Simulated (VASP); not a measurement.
Input of a VASP 6.6.1 run:

Contents of INCAR:

```
PREC = Accurate
ENCUT = 600
EDIFF = 1E-6
ISMEAR = -1
SIGMA = 0.08
LREAL = F
LASPH = T
NELM = 120
ALGO = Normal
ISIF = 2
LWAVE = F
LCHARG = T
GGA = PE
LELF = T
LVHAR = T
NBANDS = 15
GGA_COMPAT = F
```

KPOINTS

```
Automatic mesh
0
Gamma
  17 17 10
```

POSCAR

```
Fe
1.0
    2.4341575853      0.0000000000      0.0000000000
   -1.2170787927      2.1080423057      0.0000000000
    0.0000000000      0.0000000000      3.9187731594
Fe
2
Direct
    0.3333333333      0.6666666667      0.2500000000
    0.6666666667      0.3333333333      0.7500000000
```

Potentials or basis: VASP PAW PBE potentials, release 64 (Fe).

Run with:

```console
$ cat potpaw_PBE.64/Fe/POTCAR > POTCAR
$ mpirun -np 1 vasp_std > vasp.out
```

(1) Predict the band gap on the k mesh.

(2) What does it give for the pressure?

Results:

(1) zero (bands 8 and 9 overlap by 1.88 eV).

(2) 3.7 GPa.

Caveat: the cell differs from its parent crystal (zz strain of +2 %); the cell stands under pressure; the run has no spin polarisation.

The PBE single point behind this (2 atoms in its input) took 32 s of wall time on one MPI rank of AMD EPYC 9R45 (Zen 5). The host was shared with other jobs.
